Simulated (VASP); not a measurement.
# ZrC (Fm-3m) in VASP: notebook

Runs on ZrC. Level: PBE. Tasks: single point.

Program: VASP 6.6.1. These are calculated values, not measurements. Logs are shortened: lines on timing, memory, paths and dates and some standing lists are left out, and cuts for length are marked.

## 1. The cell of the first run

The structure is cubic, space group Fm-3m (No. 225). The conventional cell has a = 4.633 Å, b = 4.633 Å, c = 4.633 Å, α = 90.00°, β = 90.00°, γ = 90.00°. Zr (site symmetry m-3m) has 6 C at 2.32 Å within 3.1 Å. C (site symmetry m-3m) has 6 Zr at 2.32 Å within 3.1 Å.

## 2. Single point, PBE

Contents of INCAR:

```
SYSTEM = ZrC
ALGO = Normal
EDIFF = 1E-6
ENCUT = 600
GGA = PE
GGA_COMPAT = .False.
ISIF = 2
ISMEAR = -1
LASPH = .True.
LCHARG = .False.
LREAL = .False.
LWAVE = .False.
NBANDS = 15
NELM = 120
PREC = Accurate
SIGMA = 0.02
```

Contents of KPOINTS:

```
k-points
0
Gamma
  15 15 15
  0 0 0
```

Contents of POSCAR:

```
ZrC
1.0
    0.0000000000      2.3167211471      2.3167211471
    2.3167211471      0.0000000000      2.3167211471
    2.3167211471      2.3167211471      0.0000000000
Zr C
1 1
Direct
    0.5000000000      0.5000000000      0.5000000000
    0.0000000000      0.0000000000      0.0000000000
```

Potentials or basis: VASP PAW PBE potentials, release 64 (Zr_sv, C).

Command:

```
$ cat potpaw_PBE.64/Zr_sv/POTCAR potpaw_PBE.64/C/POTCAR > POTCAR
$ mpirun -np 1 vasp_std > vasp.out
```

OUTCAR:

```text
SYSTEM = ZrC
   EDIFF = 1E-6
   ENCUT = 600
   GGA = PE
   ISIF = 2
   ISMEAR = -1
   LASPH = .True.
   LREAL = .False.
   NELM = 120
   PREC = Accurate

 ion  position               nearest neighbor table
   1  0.500  0.500  0.500-   2 2.32   2 2.32   2 2.32   2 2.32   2 2.32   2 2.32
   2  0.000  0.000  0.000-   1 2.32   1 2.32   1 2.32   1 2.32   1 2.32   1 2.32

  LATTYP: Found a face centered cubic cell.
 ALAT       =     4.6334422942

  Lattice vectors:

 A1 = (   0.0000000000,   2.3167211471,   2.3167211471)
 A2 = (   2.3167211471,   0.0000000000,   2.3167211471)
 A3 = (   2.3167211471,   2.3167211471,   0.0000000000)

Analysis of symmetry for initial positions (statically):
=====================================================================
 Subroutine PRICEL returns:
 Original cell was already a primitive cell.

 Routine SETGRP: Setting up the symmetry group for a
 face centered cubic supercell.

 Subroutine GETGRP returns: Found 48 space group operations
 (whereof 48 operations were pure point group operations)
 out of a pool of 48 trial point group operations.

The static configuration has the point symmetry O_h .

Analysis of symmetry for dynamics (positions and initial velocities):
=====================================================================
 Subroutine PRICEL returns:
 Original cell was already a primitive cell.

 Routine SETGRP: Setting up the symmetry group for a
 face centered cubic supercell.

 Subroutine GETGRP returns: Found 48 space group operations
 (whereof 48 operations were pure point group operations)
 out of a pool of 48 trial point group operations.

The dynamic configuration has the point symmetry O_h .

 Subroutine INISYM returns: Found 48 space group operations
 (whereof 48 operations are pure point group operations),
 and found     1 'primitive' translations

----------------------------------------------------------------------------------------

                                     Primitive cell

  volume of cell :      24.8686

  direct lattice vectors                    reciprocal lattice vectors
     0.000000000  2.316721147  2.316721147    -0.215822263  0.215822263  0.215822263
     2.316721147  0.000000000  2.316721147     0.215822263 -0.215822263  0.215822263
     2.316721147  2.316721147  0.000000000     0.215822263  0.215822263 -0.215822263

  length of vectors
     3.276338466  3.276338466  3.276338466     0.373815124  0.373815124  0.373815124

  position of ions in fractional coordinates (direct lattice)
     0.500000000  0.500000000  0.500000000
     0.000000000  0.000000000  0.000000000

  ion indices of the primitive-cell ions
   primitive index   ion index
                 1           1
                 2           2

----------------------------------------------------------------------------------------

 KPOINTS: k-points

Automatic generation of k-mesh.
 Grid dimensions read from file:
 generate k-points for:   15   15   15

 Generating k-lattice:

  Cartesian coordinates                     Fractional coordinates (reciprocal lattice)
    -0.014388151  0.014388151  0.014388151     0.066666667  0.000000000  0.000000000
     0.014388151 -0.014388151  0.014388151     0.000000000  0.066666667  0.000000000
     0.014388151  0.014388151 -0.014388151     0.000000000  0.000000000  0.066666667

  Length of vectors
     0.024921008  0.024921008  0.024921008

  Shift w.r.t. Gamma in fractional coordinates (k-lattice)
     0.000000000  0.000000000  0.000000000

 Subroutine IBZKPT returns following result:
 ===========================================

 Found    120 irreducible k-points:

 Following reciprocal coordinates:
            Coordinates               Weight
  0.000000  0.000000  0.000000      1.000000
  0.066667  0.000000  0.000000      8.000000
  0.133333  0.000000  0.000000      8.000000
  0.200000  0.000000  0.000000      8.000000
  0.266667  0.000000  0.000000      8.000000
  0.333333  0.000000  0.000000      8.000000
[... 16 lines left out ...]
  0.133333  0.133333  0.000000      6.000000
  0.200000  0.133333  0.000000     24.000000
 [... further k-points ...]
   k-points           NKPTS =    120   k-points in BZ     NKDIM =    120   number of bands    NBANDS=     15
   number of dos      NEDOS =    301   number of ions     NIONS =      2
   total plane-waves  NPLWV =  21952
   dimension x,y,z NGX =    28 NGY =   28 NGZ =   28
   dimension x,y,z NGXF=    56 NGYF=   56 NGZF=   56
   ions per type =               1   1
   NGX,Y,Z   is equivalent  to a cutoff of  14.21, 14.21, 14.21 a.u.
   NGXF,Y,Z  is equivalent  to a cutoff of  28.42, 28.42, 28.42 a.u.
 SYSTEM =  ZrC
   PREC   = accura    normal or accurate (medium, high low for compatibility)
   ISTART =      0    job   : 0-new  1-cont  2-samecut
   ICHARG =      2    charge: 1-file 2-atom 10-const
   ISPIN  =      1    spin polarized calculation?
   LNONCOLLINEAR =      F non collinear calculations
   LSORBIT =      F    spin-orbit coupling
   LASPH  =      T    aspherical Exc in radial PAW
   ENCUT  =  600.0 eV  44.10 Ry    6.64 a.u.   6.54  6.54  6.54*2*pi/ulx,y,z
   NELM   =    120;   NELMIN=  2; NELMDL= -5     # of ELM steps
   EDIFF  = 0.1E-05   stopping-criterion for ELM
   LREAL  =      F    real-space projection
   EDIFFG = 0.1E-04   stopping-criterion for IOM
   NSW    =      0    number of steps for IOM
   IBRION =     -1    ionic relax: 0-MD 1-quasi-New 2-CG
   NFREE  =      0    steps in history (QN), initial steepest desc. (CG)
   ISIF   =      2    stress and relaxation
   ISYM   =      2    0-nonsym 1-usesym 2-fastsym
   POTIM  = 0.5000    time-step for ionic-motion
   TEBEG  =    0.0;   TEEND  =   0.0 temperature during run
   PSTRESS=    0.0 pullay stress
   NELECT =      16.0000    total number of electrons
   NUPDOWN=      -1.0000    fix difference up-down
   EMIN   =  10.00;   EMAX   =-10.00  energy-range for DOS
   EFERMI =   0.00;   METHOD = LEGACY
   ISMEAR =    -1;   SIGMA  =   0.02  broadening in eV -4-tet -1-fermi 0-gaus
   EFERMI_NEDOS =   21; number of points for ismear=-14 and -15
   IALGO  =     38    algorithm
   IMIX   =      4    mixing-type and parameters
     AMIX     =   0.40;   BMIX     =  1.00
     AMIX_MAG =   1.60;   BMIX_MAG =  1.00
  volume/ion in A,a.u.               =      12.43        83.91
  Fermi-wavevector in a.u.,A,eV,Ry     =   1.413289  2.670729 27.176094  1.997387
  Thomas-Fermi vector in A             =   2.534950
   LORBIT       =      0    0 simple, 1 ext, 2 COOP (PROOUT), +10 PAW based schemes
   GGA     = PE    functional components
   LHFCALC =     F    Hartree Fock is set to
   AEXX    =    0.0000 exact exchange contribution
   IVDW    =     0    specifies the selected vdW correction
   LEPSILON=     F    determine dielectric tensor
   LRPA    =     F    only Hartree local field effects (RPA)
 non-spin polarized calculation
  energy-cutoff  :      600.00
  volume of cell :       24.87
 maximum number of plane-waves:       869
 NGX is ok and might be reduce to    28

 number of electron      16.0000000 magnetization

 Free energy of the ion-electron system (eV)
  ---------------------------------------------------
  ext. energy  EPLUGINS =         0.00000000
  ---------------------------------------------------
  free energy    TOTEN  =       -19.41672842 eV

  energy without entropy =      -19.41634991  energy(sigma->0) =      -19.41653916

 E-fermi :  10.1089     XC(G=0): -12.3476

 val. band max:       10.0904173682   @ k =   0.3333   0.2667   0.0000
 cond. band min:      10.1365647681   @ k =   0.4000   0.3333   0.0000
 fundamental gap:      0.0461473999
 Fermi energy:        10.1089433776

 k-point     1 :       0.0000    0.0000    0.0000
  band No.  band energies     occupation
      1     -37.8238      2.00000
      2     -15.5032      2.00000
      3     -15.5032      2.00000
      4     -15.5032      2.00000
      5      -1.3402      2.00000
      6      11.0606      0.00000
      7      11.0606      0.00000
      8      11.0606      0.00000
      9      11.2242      0.00000
     10      11.2242      0.00000
     11      11.2242      0.00000
     12      13.0545      0.00000
     13      13.0545      0.00000
     14      17.9242      0.00000
     15      20.6612      0.00000

 k-point     2 :       0.0667    0.0000    0.0000
  band No.  band energies     occupation
      1     -37.8186      2.00000
      2     -15.5502      2.00000
      3     -15.5072      2.00000
      4     -15.5072      2.00000
      5      -1.2310      2.00000
      6      10.2340      0.00385
      7      10.4460      0.00000
      8      10.4460      0.00000
      9      11.4649      0.00000
     10      11.4649      0.00000
     11      11.8197      0.00000
     12      13.6500      0.00000
     13      13.6500      0.00000
     14      18.1409      0.00000
     15      20.9575      0.00000

 k-point     3 :       0.1333    0.0000    0.0000
  band No.  band energies     occupation
      1     -37.8036      2.00000
      2     -15.6810      2.00000
      3     -15.5183      2.00000
      4     -15.5183      2.00000
      5      -0.9171      2.00000
      6       9.1862      2.00000
      7       9.5805      2.00000
      8       9.5805      2.00000
      9      11.8032      0.00000
     10      11.8032      0.00000
     11      12.2835      0.00000
     12      14.8294      0.00000
     13      14.8294      0.00000
     14      18.6937      0.00000
     15      21.7658      0.00000

 k-point     4 :       0.2000    0.0000    0.0000
  band No.  band energies     occupation
      1     -37.7815      2.00000
      2     -15.8680      2.00000
      3     -15.5346      2.00000
      4     -15.5346      2.00000
      5      -0.4352      2.00000
      6       8.0964      2.00000
      7       8.7763      2.00000
      8       8.7763      2.00000
      9      12.3044      0.00000
     10      12.3044      0.00000
     11      12.6724      0.00000
     12      16.1730      0.00000
     13      16.1730      0.00000
     14      19.3314      0.00000
     15      22.8346      0.00000
[... 307 lines left out ...]
 k-point    22 :      -0.0667    0.0667    0.0000
  band No.  band energies     occupation
      1     -37.8101      2.00000
      2     -15.6144      2.00000
      3     -15.5326      2.00000
      4     -15.5051      2.00000
      5      -1.0558      2.00000
      6       9.5865      2.00000
      7       9.8022      2.00000
      8       9.9831      1.99630
      9      11.3950      0.00000
     10      12.0906      0.00000
     11      12.1593      0.00000
     12      13.7764      0.00000
     13      14.7494      0.00000
     14      18.4872      0.00000
     15      21.4231      0.00000

 k-point    23 :       0.1333    0.1333    0.0000
  band No.  band energies     occupation
      1     -37.7969      2.00000
      2     -15.6680      2.00000
      3     -15.5585      2.00000
      4     -15.5585      2.00000
      5      -0.8131      2.00000
      6       8.3726      2.00000
      7       9.9980      1.99225
      8       9.9980      1.99225
      9      10.5152      0.00000
     10      13.0963      0.00000
     11      13.0963      0.00000
     12      13.2988      0.00000
     13      15.5659      0.00000
     14      19.2440      0.00000
     15      22.1238      0.00000

 k-point    24 :       0.2000    0.1333    0.0000
  band No.  band energies     occupation
      1     -37.7804      2.00000
      2     -15.7881      2.00000
      3     -15.5851      2.00000
      4     -15.5743      2.00000
      5      -0.5049      2.00000
      6       7.6763      2.00000
      7       9.3778      2.00000
      8       9.6436      2.00000
      9      10.6707      0.00000
     10      13.1816      0.00000
     11      13.5901      0.00000
     12      14.2549      0.00000
     13      16.3219      0.00000
     14      19.9748      0.00000
     15      22.9592      0.00000

 [... further k-points ...]

------------------------ aborting loop because EDIFF is reached ----------------------------------------

  FORCE on cell =-STRESS in cart. coord.  units (eV):
  Direction    XX          YY          ZZ          XY          YZ          ZX
  --------------------------------------------------------------------------------------
  -------------------------------------------------------------------------------------
  Total        1.8648622      1.8648622      1.8648622      0.0000000      0.0000000     -0.0000000
  in kB      120.1450932    120.1450932    120.1450932      0.0000000      0.0000000     -0.0000000
  external PRESSURE =     120.1450932 kB  Pullay stress =       0.0000000 kB

 VOLUME and BASIS-vectors are now :
 -----------------------------------------------------------------------------
  energy-cutoff  :      600.00
  volume of cell :       24.87
      direct lattice vectors                 reciprocal lattice vectors
     0.000000000  2.316721147  2.316721147    -0.215822263  0.215822263  0.215822263
     2.316721147  0.000000000  2.316721147     0.215822263 -0.215822263  0.215822263
     2.316721147  2.316721147  0.000000000     0.215822263  0.215822263 -0.215822263

 POSITION                                       TOTAL-FORCE (eV/Angst)
 -----------------------------------------------------------------------------------
      2.31672      2.31672      2.31672         0.000000     -0.000000      0.000000
      0.00000      0.00000      0.00000        -0.000000      0.000000     -0.000000
 -----------------------------------------------------------------------------------
    total drift:                                0.000000      0.000000      0.000000

  FREE ENERGIE OF THE ION-ELECTRON SYSTEM (eV)
  ---------------------------------------------------
  free  energy   TOTEN  =       -19.4167284169 eV

  energy  without entropy=      -19.4163499130  energy(sigma->0) =      -19.41653916
```

Run time: 94 s. Hardware: 1 thread of Intel Xeon 8259CL, shared host; peak memory 0.2 GiB.

What came out:

```
Free energy            : -19.4167 eV
Pressure               : 12.0 GPa
Band gap on the k mesh : zero (bands 8 and 9 overlap by 1.31 eV)
```

Caveat: the cell stands under pressure.

(Part 1 of 2 ends here.)

The gap in the log of VASP goes by the Fermi energy; the results here count the filled bands.